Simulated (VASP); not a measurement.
# Zr5N (P6/mmm) in VASP: notebook

Runs on Zr5N. Level: PBE. Tasks: single point, relaxation of cell and atoms.

Everything below comes from runs of VASP 6.6.1. Logs are shortened: lines on timing, memory, paths and dates and some standing lists are left out, and cuts for length are marked.

## Step 1: The cell of the first run

The structure is hexagonal, space group P6/mmm (No. 191). Conventional cell: a = 5.537 Å, b = 5.537 Å, c = 5.320 Å, α = 90.00°, β = 90.00°, γ = 120.00°. Zr (site symmetry mmm) has 8 Zr at 2.77 to 3.10 Å within 3.6 Å. Within 4.1 Å of Zr (site symmetry -6m2) lie 9 Zr at 3.10 to 3.20 Å and 3 N at 3.20 Å. N (site symmetry 6/mmm) has 18 Zr at 3.20 to 3.84 Å within 4.2 Å.

The cell was generated, and may not be a known phase.

## Step 2: Single point, PBE

File INCAR:

```
  ALGO = Normal
  EDIFF = 1E-6
  ENCUT = 520
  GGA = PE
  ISIF = 2
  ISMEAR = 0
  LASPH = T
  LCHARG = T
  LELF = T
  LREAL = F
  LVHAR = T
  LWAVE = F
  NBANDS = 42
  NELM = 100
  PREC = Accurate
  SIGMA = 0.1
```

File KPOINTS:

```
k-points
0
Gamma
  12 12 8
```

File POSCAR:

```
Zr5N
1.0
    5.5369219828      0.0000000000      0.0000000000
   -2.7684609914      4.7951150958      0.0000000000
    0.0000000000      0.0000000000      5.3197093568
Zr N
5 1
Direct
    0.0000000000      0.5000000000      0.5000000000
    0.3333333333      0.6666666667      0.0000000000
    0.6666666667      0.3333333333      0.0000000000
    0.5000000000      0.0000000000      0.5000000000
    0.5000000000      0.5000000000      0.5000000000
    0.0000000000      0.0000000000      0.0000000000
```

Potentials or basis: VASP PAW PBE potentials, release 64 (Zr_sv, N).

Started as:

```console
$ cat potpaw_PBE.64/Zr_sv/POTCAR potpaw_PBE.64/N/POTCAR > POTCAR
$ mpirun -np 1 vasp_std > vasp.out
```

OUTCAR:

```text
EDIFF = 1E-6
   ENCUT = 520
   GGA = PE
   ISIF = 2
   ISMEAR = 0
   LASPH = T
   LREAL = F
   NELM = 100
   PREC = Accurate

 ion  position               nearest neighbor table
   1  0.000  0.500  0.500-   4 2.77   4 2.77   5 2.77   5 2.77   2 3.10   3 3.10   2 3.10   3 3.10

   2  0.333  0.667  0.000-   4 3.10   4 3.10   1 3.10   1 3.10   5 3.10   5 3.10   3 3.20   3 3.20
                             3 3.20
   3  0.667  0.333  0.000-   4 3.10   4 3.10   1 3.10   1 3.10   5 3.10   5 3.10   2 3.20   2 3.20
                             2 3.20
   4  0.500  0.000  0.500-   1 2.77   5 2.77   5 2.77   1 2.77   2 3.10   3 3.10   3 3.10   2 3.10

   5  0.500  0.500  0.500-   4 2.77   4 2.77   1 2.77   1 2.77   2 3.10   3 3.10   3 3.10   2 3.10

   6  0.000  0.000  0.000-

  LATTYP: Found a hexagonal cell.
 ALAT       =     5.5369219828
 C/A-ratio  =     0.9607701487

  Lattice vectors:

 A1 = (   5.5369219828,   0.0000000000,   0.0000000000)
 A2 = (  -2.7684609914,   4.7951150958,   0.0000000000)
 A3 = (   0.0000000000,   0.0000000000,   5.3197093568)

Analysis of symmetry for initial positions (statically):
=====================================================================
 Subroutine PRICEL returns:
 Original cell was already a primitive cell.

 Routine SETGRP: Setting up the symmetry group for a
 hexagonal supercell.

 Subroutine GETGRP returns: Found 24 space group operations
 (whereof 24 operations were pure point group operations)
 out of a pool of 24 trial point group operations.

The static configuration has the point symmetry D_6h.

Analysis of symmetry for dynamics (positions and initial velocities):
=====================================================================
 Subroutine PRICEL returns:
 Original cell was already a primitive cell.

 Routine SETGRP: Setting up the symmetry group for a
 hexagonal supercell.

 Subroutine GETGRP returns: Found 24 space group operations
 (whereof 24 operations were pure point group operations)
 out of a pool of 24 trial point group operations.

The dynamic configuration has the point symmetry D_6h.

 Subroutine INISYM returns: Found 24 space group operations
 (whereof 24 operations are pure point group operations),
 and found     1 'primitive' translations

----------------------------------------------------------------------------------------

                                     Primitive cell

  volume of cell :     141.2392

  direct lattice vectors                    reciprocal lattice vectors
     5.536921983  0.000000000  0.000000000     0.180605760  0.104272784  0.000000000
    -2.768460991  4.795115096  0.000000000     0.000000000  0.208545568  0.000000000
     0.000000000  0.000000000  5.319709357     0.000000000  0.000000000  0.187980195

  length of vectors
     5.536921983  5.536921983  5.319709357     0.208545568  0.208545568  0.187980195

  position of ions in fractional coordinates (direct lattice)
     0.000000000  0.500000000  0.500000000
     0.333333333  0.666666667  0.000000000
     0.666666667  0.333333333  0.000000000
     0.500000000  0.000000000  0.500000000
     0.500000000  0.500000000  0.500000000
     0.000000000  0.000000000  0.000000000

  ion indices of the primitive-cell ions
   primitive index   ion index
                 1           1
                 2           2
                 3           3
                 4           4
                 5           5
                 6           6

----------------------------------------------------------------------------------------

 KPOINTS: k-points

Automatic generation of k-mesh.
 Grid dimensions read from file:
 generate k-points for:   12   12    8

 Generating k-lattice:

  Cartesian coordinates                     Fractional coordinates (reciprocal lattice)
     0.015050480  0.008689399  0.000000000     0.083333333  0.000000000  0.000000000
     0.000000000  0.017378797  0.000000000     0.000000000  0.083333333  0.000000000
     0.000000000  0.000000000  0.023497524     0.000000000  0.000000000  0.125000000

  Length of vectors
     0.017378797  0.017378797  0.023497524

  Shift w.r.t. Gamma in fractional coordinates (k-lattice)
     0.000000000  0.000000000  0.000000000

 Subroutine IBZKPT returns following result:
 ===========================================

 Found     95 irreducible k-points:

 Following reciprocal coordinates:
            Coordinates               Weight
  0.000000  0.000000  0.000000      1.000000
  0.083333 -0.000000  0.000000      6.000000
  0.166667  0.000000  0.000000      6.000000
  0.250000  0.000000  0.000000      6.000000
  0.333333  0.000000  0.000000      6.000000
  0.416667  0.000000  0.000000      6.000000
[... 16 lines left out ...]
  0.250000  0.000000  0.125000     12.000000
  0.333333  0.000000  0.125000     12.000000
 [... further k-points ...]
   k-points           NKPTS =     95   k-points in BZ     NKDIM =     95   number of bands    NBANDS=     42
   number of dos      NEDOS =    301   number of ions     NIONS =      6
   total plane-waves  NPLWV =  70560
   dimension x,y,z NGX =    42 NGY =   42 NGZ =   40
   dimension x,y,z NGXF=    84 NGYF=   84 NGZF=   80
   ions per type =               5   1
   NGX,Y,Z   is equivalent  to a cutoff of  12.61, 12.61, 12.50 a.u.
   NGXF,Y,Z  is equivalent  to a cutoff of  25.22, 25.22, 25.00 a.u.
 SYSTEM =  unknown system
   PREC   = accura    normal or accurate (medium, high low for compatibility)
   ISTART =      0    job   : 0-new  1-cont  2-samecut
   ICHARG =      2    charge: 1-file 2-atom 10-const
   ISPIN  =      1    spin polarized calculation?
   LNONCOLLINEAR =      F non collinear calculations
   LSORBIT =      F    spin-orbit coupling
   LASPH  =      T    aspherical Exc in radial PAW
   ENCUT  =  520.0 eV  38.22 Ry    6.18 a.u.  10.30 10.30  9.89*2*pi/ulx,y,z
   NELM   =    100;   NELMIN=  2; NELMDL= -5     # of ELM steps
   EDIFF  = 0.1E-05   stopping-criterion for ELM
   LREAL  =      F    real-space projection
   EDIFFG = 0.1E-04   stopping-criterion for IOM
   NSW    =      0    number of steps for IOM
   IBRION =     -1    ionic relax: 0-MD 1-quasi-New 2-CG
   NFREE  =      0    steps in history (QN), initial steepest desc. (CG)
   ISIF   =      2    stress and relaxation
   ISYM   =      2    0-nonsym 1-usesym 2-fastsym
   POTIM  = 0.5000    time-step for ionic-motion
   TEBEG  =    0.0;   TEEND  =   0.0 temperature during run
   PSTRESS=    0.0 pullay stress
   NELECT =      65.0000    total number of electrons
   NUPDOWN=      -1.0000    fix difference up-down
   EMIN   =  10.00;   EMAX   =-10.00  energy-range for DOS
   EFERMI =   0.00;   METHOD = LEGACY
   ISMEAR =     0;   SIGMA  =   0.10  broadening in eV -4-tet -1-fermi 0-gaus
   EFERMI_NEDOS =   21; number of points for ismear=-14 and -15
   IALGO  =     38    algorithm
   IMIX   =      4    mixing-type and parameters
     AMIX     =   0.40;   BMIX     =  1.00
     AMIX_MAG =   1.60;   BMIX_MAG =  1.00
  volume/ion in A,a.u.               =      23.54       158.85
  Fermi-wavevector in a.u.,A,eV,Ry     =   1.263943  2.388506 21.736015  1.597552
  Thomas-Fermi vector in A             =   2.397274
   LORBIT       =      0    0 simple, 1 ext, 2 COOP (PROOUT), +10 PAW based schemes
   GGA     = PE    functional components
   LHFCALC =     F    Hartree Fock is set to
   AEXX    =    0.0000 exact exchange contribution
   IVDW    =     0    specifies the selected vdW correction
   LEPSILON=     F    determine dielectric tensor
   LRPA    =     F    only Hartree local field effects (RPA)
 non-spin polarized calculation
 Gauss-broadening in eV      SIGMA  =   0.10
  energy-cutoff  :      520.00
  volume of cell :      141.24
 maximum number of plane-waves:      3832
 NGX is ok and might be reduce to    42

 number of electron      65.0000000 magnetization

 Free energy of the ion-electron system (eV)
  ---------------------------------------------------
  ext. energy  EPLUGINS =         0.00000000
  ---------------------------------------------------
  free energy    TOTEN  =       -42.14536551 eV

  energy without entropy =      -42.09471407  energy(sigma->0) =      -42.12003979

 E-fermi :   6.8187     XC(G=0): -10.3393

 val. band max:        6.8183345709   @ k =   0.3333   0.2500   0.0000
 cond. band min:       6.8217651618   @ k =   0.3333   0.0833   0.5000
 fundamental gap:      0.0034305909
 Fermi energy:         6.8187440773

 k-point     1 :       0.0000    0.0000    0.0000
  band No.  band energies     occupation
      1     -42.0448      2.00000
      2     -41.9600      2.00000
      3     -41.5271      2.00000
      4     -41.1801      2.00000
      5     -41.1801      2.00000
      6     -20.8265      2.00000
[... 34 lines left out ...]
     41       9.7431      0.00000
     42      10.3061      0.00000

 k-point     2 :       0.0833   -0.0000    0.0000
  band No.  band energies     occupation
      1     -42.0434      2.00000
      2     -41.9613      2.00000
      3     -41.5221      2.00000
      4     -41.1857      2.00000
      5     -41.1802      2.00000
      6     -20.7994      2.00000
[... 34 lines left out ...]
     41       9.6219      0.00000
     42      10.2431      0.00000

 k-point     3 :       0.1667    0.0000    0.0000
  band No.  band energies     occupation
      1     -42.0395      2.00000
      2     -41.9648      2.00000
      3     -41.5077      2.00000
      4     -41.2018      2.00000
      5     -41.1803      2.00000
      6     -20.7223      2.00000
[... 34 lines left out ...]
     41       9.5755      0.00000
     42      10.0947      0.00000

 k-point     4 :       0.2500    0.0000    0.0000
  band No.  band energies     occupation
      1     -42.0334      2.00000
      2     -41.9704      2.00000
      3     -41.4852      2.00000
      4     -41.2266      2.00000
      5     -41.1804      2.00000
      6     -20.6105      2.00000
[... 844 lines left out ...]
     41       9.4358      0.00000
     42      10.1829      0.00000

 k-point    23 :       0.2500    0.0000    0.1250
  band No.  band energies     occupation
      1     -42.0318      2.00000
      2     -41.9702      2.00000
      3     -41.4869      2.00000
      4     -41.2268      2.00000
      5     -41.1804      2.00000
      6     -20.6416      2.00000
[... 34 lines left out ...]
     41       9.3517      0.00000
     42       9.8921      0.00000

 k-point    24 :       0.3333    0.0000    0.1250
  band No.  band energies     occupation
      1     -42.0246      2.00000
      2     -41.9770      2.00000
      3     -41.4587      2.00000
      4     -41.2573      2.00000
      5     -41.1805      2.00000
      6     -20.5305      2.00000
[... 34 lines left out ...]
     41       9.1638      0.00000
     42       9.4492      0.00000

 [... further k-points ...]

------------------------ aborting loop because EDIFF is reached ----------------------------------------

  FORCE on cell =-STRESS in cart. coord.  units (eV):
  Direction    XX          YY          ZZ          XY          YZ          ZX
  --------------------------------------------------------------------------------------
  -------------------------------------------------------------------------------------
  Total        0.0422601      0.0422601     -0.0005941      0.0000000      0.0000000      0.0000000
  in kB        0.4793861      0.4793861     -0.0067389      0.0000000      0.0000000      0.0000000
  external PRESSURE =       0.3173444 kB  Pullay stress =       0.0000000 kB

 VOLUME and BASIS-vectors are now :
 -----------------------------------------------------------------------------
  energy-cutoff  :      520.00
  volume of cell :      141.24
      direct lattice vectors                 reciprocal lattice vectors
     5.536921983  0.000000000  0.000000000     0.180605760  0.104272784  0.000000000
    -2.768460991  4.795115096  0.000000000     0.000000000  0.208545568  0.000000000
     0.000000000  0.000000000  5.319709357     0.000000000  0.000000000  0.187980195

 POSITION                                       TOTAL-FORCE (eV/Angst)
 -----------------------------------------------------------------------------------
     -1.38423      2.39756      2.65985         0.000000      0.000000     -0.000000
     -0.00000      3.19674      0.00000         0.000000      0.000000      0.000000
      2.76846      1.59837      0.00000        -0.000000     -0.000000     -0.000000
      2.76846      0.00000      2.65985         0.000000      0.000000     -0.000000
      1.38423      2.39756      2.65985        -0.000000      0.000000     -0.000000
      0.00000      0.00000      0.00000         0.000000      0.000000     -0.000000
 -----------------------------------------------------------------------------------
    total drift:                               -0.000000     -0.000000      0.000000

  FREE ENERGIE OF THE ION-ELECTRON SYSTEM (eV)
  ---------------------------------------------------
  free  energy   TOTEN  =       -42.1453655126 eV

  energy  without entropy=      -42.0947140710  energy(sigma->0) =      -42.12003979
```

It took 5.3 min on 1 thread of AMD EPYC 9R45 (Zen 5), shared host; peak memory 0.49 GiB.

Results:

- Free energy: -42.1454 eV
- Pressure: 0.0 GPa
- Band gap on the k mesh: zero (an odd number of electrons rules out a gap without spin polarisation)

## Step 3: Relaxation of cell and atoms, PBE

This run uses another cell than the first one, of 23.63 Å³/atom.

File INCAR:

```
SYSTEM = Zr5N
PREC = Accurate
ENCUT = 600
EDIFF = 1E-6
ISMEAR = 0
SIGMA = 0.1
LREAL = .False.
LASPH = .True.
NELM = 100
ALGO = Fast
ISIF = 3
LWAVE = .False.
LCHARG = .False.
GGA = PE
IBRION = 2
NSW = 100
EDIFFG = -0.01
```

File KPOINTS:

```
Automatic mesh
0
Gamma
  12 12 8
  0 0 0
```

POSCAR, as its differences from that of step 2:

```diff
@@ -2,5 +2,5 @@
 1.0
-    5.5369219828      0.0000000000      0.0000000000
-   -2.7684609914      4.7951150958      0.0000000000
-    0.0000000000      0.0000000000      5.3197093568
+    5.5747058391      0.0000000000      0.0000000000
+   -2.7873529195      4.8278368753      0.0000000000
+    0.0000000000      0.0000000000      5.2688219988
 Zr N
```

Potentials or basis: VASP PAW PBE potentials, release 64 (Zr_sv, N).

Started as:

```console
$ cat potpaw_PBE.64/Zr_sv/POTCAR potpaw_PBE.64/N/POTCAR > POTCAR
$ mpirun -np 1 vasp_std > vasp.out
```

Run time: 87 min. Hardware: 1 thread of AMD EPYC 9755, shared host; peak memory 0.62 GiB.

It converged, with:

```
Free energy                           : -42.1473 eV
Relaxed volume                        : 23.55 Å³/atom
Relaxed cell                          : a = 5.542 Å, b = 5.542 Å, c = 5.311 Å, α = 90.00°, β = 90.00°, γ = 120.00°
Space group after relaxing (to 0.1 Å) : P6/mmm (No. 191)
Energy gained by relaxing             : 0.2 meV/atom
Ionic steps                           : 5
Pressure after relaxing               : 0.0 GPa
Band gap on the k mesh                : zero (an odd number of electrons rules out a gap without spin polarisation)
```

The path:
```
step  energy change (eV)  largest force (eV/Å)  pressure (GPa)  volume (Å³)
   1              0.0000                0.0000           -0.14       141.80
   2             -0.0004                0.0000            0.04       141.38
   3             -0.0004                0.0000            0.09       141.26
   4             -0.0008                0.0000            0.07       141.27
   5             -0.0013                0.0000            0.02       141.28
```

Final structure:
```yaml
crystal:
  lattice:
    - [5.54243, 0.00000, 0.00000]
    - [-2.77121, 4.79988, 0.00000]
    - [0.00000, 0.00000, 5.31077]
  atoms:
    - { symbol: Zr, position: [0.00000, 0.50000, 0.50000] }
    - { symbol: Zr, position: [0.33333, 0.66667, 0.00000] }
    - { symbol: Zr, position: [0.66667, 0.33333, 0.00000] }
    - { symbol: Zr, position: [0.50000, 0.00000, 0.50000] }
    - { symbol: Zr, position: [0.50000, 0.50000, 0.50000] }
    - { symbol: N, position: [0.00000, 0.00000, 0.00000] }
```

Levels at points of the mesh, in eV from the Fermi level:
| k point | band 29 | band 30 | band 31 | band 32 | band 33 | band 34 | band 35 | band 36 |
| --- | --- | --- | --- | --- | --- | --- | --- | --- |
| (0.00, 0.00, 0.00) | -1.20 | -1.16 | -0.92 | -0.92 | -0.38 | -0.38 | 0.28 | 0.28 |
| (0.50, 0.00, 0.00) | -0.67 | -0.57 | -0.48 | -0.10 | 0.23 | 0.38 | 0.55 | 0.56 |
| (0.00, 0.00, 0.50) | -1.66 | -0.51 | -0.51 | -0.11 | 0.44 | 0.65 | 0.72 | 0.72 |
| (0.50, 0.00, 0.50) | -0.72 | -0.59 | -0.41 | -0.12 | 0.05 | 0.34 | 0.91 | 1.06 |
